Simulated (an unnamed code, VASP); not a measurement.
**Pt in VASP and in the unnamed code**

Contents of INCAR:

```
PREC = Accurate
ENCUT = 570
EDIFF = 1E-6
ISMEAR = 0
SIGMA = 0.15
LREAL = F
LASPH = T
NELM = 120
ALGO = Normal
ISIF = 2
LWAVE = F
LCHARG = F
GGA = CA
NBANDS = 44
GGA_COMPAT = F
```

Contents of KPOINTS:

```
regular mesh
0
Gamma
  18 18 6
```

POSCAR

```
Pt
1.0
    2.7082945870      0.0000000000      0.0000000000
   -1.3541472935      2.3454519133      0.0000000000
    0.0000000000      0.0000000000      9.3530207388
Pt
4
Direct
    0.6020380543      0.3000774821      0.3750000000
    0.6020380543      0.3000774821      0.8750000000
    0.3979619457      0.6999225179      0.1250000000
    0.3979619457      0.6999225179      0.6250000000
```

Input for the unnamed code:

```yaml
crystal:
  lattice:
    - [2.708294587, 0.0, 0.0]
    - [-1.3541472935, 2.3454519133, 0.0]
    - [0.0, 0.0, 9.3530207388]
  atoms:
    - { symbol: Pt, position: [0.6020380543, 0.3000774821, 0.375] }
    - { symbol: Pt, position: [0.6020380543, 0.3000774821, 0.875] }
    - { symbol: Pt, position: [0.3979619457, 0.6999225179, 0.125] }
    - { symbol: Pt, position: [0.3979619457, 0.6999225179, 0.625] }
basis:
  ecutwfc: 420
kpoints:
  mp_grid: { grid: [18, 18, 6] }
hamiltonian:
  xc: lda
  pseudopotentials: { kind: paw, paw: { folder: soft_1 } }
scf:
  occupations: { method: gaussian, width: 0.15 }
output:
  forces: true
  stress: true
  eigenvalues: true
```

Change from the starting cell: mode 1 frozen in at -0.130 Å and mode 2 at -0.078 Å (largest displacements).

Alike in both runs: task single point; functional LDA; k mesh 18 × 18 × 6; occupations gaussian, width 0.15 eV; no spin polarisation.

|  | VASP | unnamed code |
| --- | --- | --- |
| version | VASP 6.6.1 | unnamed code |
| potentials or method | VASP PAW LDA potentials, release 64 (Pt_sv_GW) | scalar-relativistic, plane waves, PAW |
| plane-wave cutoff (eV) | 570 | 420 |
| valence electrons in the cell | 72 | 72 |

VASP gave:

| Item | Value |
| --- | --- |
| gap on the k mesh at the Fermi level (eV) | none |
| pressure (GPa) | 0.1 |
| traceless stress, the component that is largest in VASP (GPa) | 0.40 |
| rms of the force components (eV/Å) | 0.096 |

**Question.** Which values does the unnamed code return?

**Answer.** gap on the k mesh at the Fermi level (eV): none; pressure (GPa): 0.5; traceless stress, the component that is largest in VASP (GPa): 0.60; rms of the force components (eV/Å): 0.105.

The unnamed code warns that its potentials were made for another functional, while VASP's fit it. LDA's correlation is that of Perdew and Zunger in VASP and of Perdew and Wang (1992) in the unnamed code. Atom by atom the forces differ by 0.009 eV/Å (rms over components). A gap of «none» marks a metal or a gap that the smearing closes.

Spin-orbit coupling is off throughout.

Run times:

|  | VASP | unnamed code |
| --- | --- | --- |
| wall time | not given | 18 s |
| run on | 1 core | 4 threads |
| processor | AMD EPYC 9R45 (Zen 5) | Arm Neoverse V1 |
| launch command | `mpirun -np 1 vasp_std > vasp.out` | `dft run input.yaml --threads 4 --pin off --max-ram 8192MiB --backend cpu --events-out ev --progress --plain --runs-dir out` |

Each run was timed once on a host shared with other jobs, which can slow it. A time includes anything else that the run computed. The unnamed code was a development build.
